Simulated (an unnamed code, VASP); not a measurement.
**Two plane-wave programs on GaN**

File POSCAR:

```
GaN
1.0
    0.0000000000      2.2535006075      2.2535006075
    2.2535006075      0.0000000000      2.2535006075
    2.2535006075      2.2535006075      0.0000000000
Ga N
1 1
Direct
    0.0000000000      0.0000000000      0.0000000000
    0.7500000000      0.7500000000      0.8206008355
```

File INCAR.step1:

```
SYSTEM = GaN
ALGO = Normal
EDIFF = 1E-4
ENCUT = 520
GGA = PE
ISMEAR = 0
LASPH = .True.
LCHARG = .False.
LREAL = .False.
LWAVE = .True.
NBANDS = 16
NELM = 80
PREC = Accurate
SIGMA = 0.05
```

Contents of INCAR.step2:

```
SYSTEM = GaN
ALGO = Normal
EDIFF = 1E-6
ENCUT = 520
ISIF = 2
ISMEAR = 0
ISTART = 1
LASPH = .True.
LCHARG = .False.
LMIXTAU = .True.
LREAL = .False.
LWAVE = .False.
METAGGA = R2SCAN
NBANDS = 16
NELM = 80
PREC = Accurate
SIGMA = 0.05
```

Contents of KPOINTS:

```
k-points
0
Gamma
  10 10 10
  0 0 0
```

Input for the unnamed code:

```yaml
crystal:
  lattice:
    - [0.0, 2.2535006075, 2.2535006075]
    - [2.2535006075, 0.0, 2.2535006075]
    - [2.2535006075, 2.2535006075, 0.0]
  atoms:
    - { symbol: Ga, position: [0.0, 0.0, 0.0] }
    - { symbol: "N", position: [0.75, 0.75, 0.8206008355] }
basis:
  ecutwfc: 500
kpoints:
  mp_grid: { grid: [10, 10, 10] }
hamiltonian:
  xc: r2scan
scf:
  occupations: { method: gaussian, width: 0.05 }
output:
  forces: true
  stress: true
  eigenvalues: true
```

Change from the starting cell: all N atoms moved +0.225 Å, as atom 2 along Cartesian [1 1 0].

Alike in both runs: task single point; functional r2SCAN; k mesh 10 × 10 × 10; occupations gaussian, width 0.05 eV; no spin polarisation.

|  | VASP | unnamed code |
| --- | --- | --- |
| version | VASP 6.6.1 | unnamed code |
| potentials or method | VASP PAW PBE potentials, release 64 (Ga_d, N), cutoff 520 eV | scalar-relativistic, plane waves, PAW |
| valence electrons in the cell | 18 | 18 |

The unnamed code gave:

* gap on the k mesh at the Fermi level (eV): 1.85
* least direct gap on the mesh (eV): 1.85
* pressure (GPa): 4.2
* traceless stress, the component that is largest in VASP (GPa): 10.24
* rms of the force components (eV/Å): 1.953

Which values does VASP return?

gap on the k mesh at the Fermi level (eV): 1.85; least direct gap on the mesh (eV): 1.85; pressure (GPa): 5.3; traceless stress, the component that is largest in VASP (GPa): 10.64; rms of the force components (eV/Å): 1.979.

VASP's potentials were made for PBE, not for r2SCAN. Atom by atom the forces differ by 0.027 eV/Å (rms over components). The functional is the same, so the differences come from potentials, cutoffs and numerics.

Cost of the runs:

|  | unnamed code | VASP |
| --- | --- | --- |
| wall time | 11 s | not given |
| run on | 1 thread | 1 core |
| processor | Intel Xeon Platinum 8488C (Sapphire Rapids) | Intel Xeon 6975P-C (Granite Rapids) |
| launch command | `dft run input.yaml --threads 1 --pin off --max-ram 2560MiB --backend cpu --events-out ev --progress --plain --runs-dir out` | `mpirun -np 1 vasp_std > vasp.out` |

Each time is that of a single run on a shared host, so it is rough. A time includes anything else that the run computed. The unnamed code was a development build. These times show the scale of the cost.
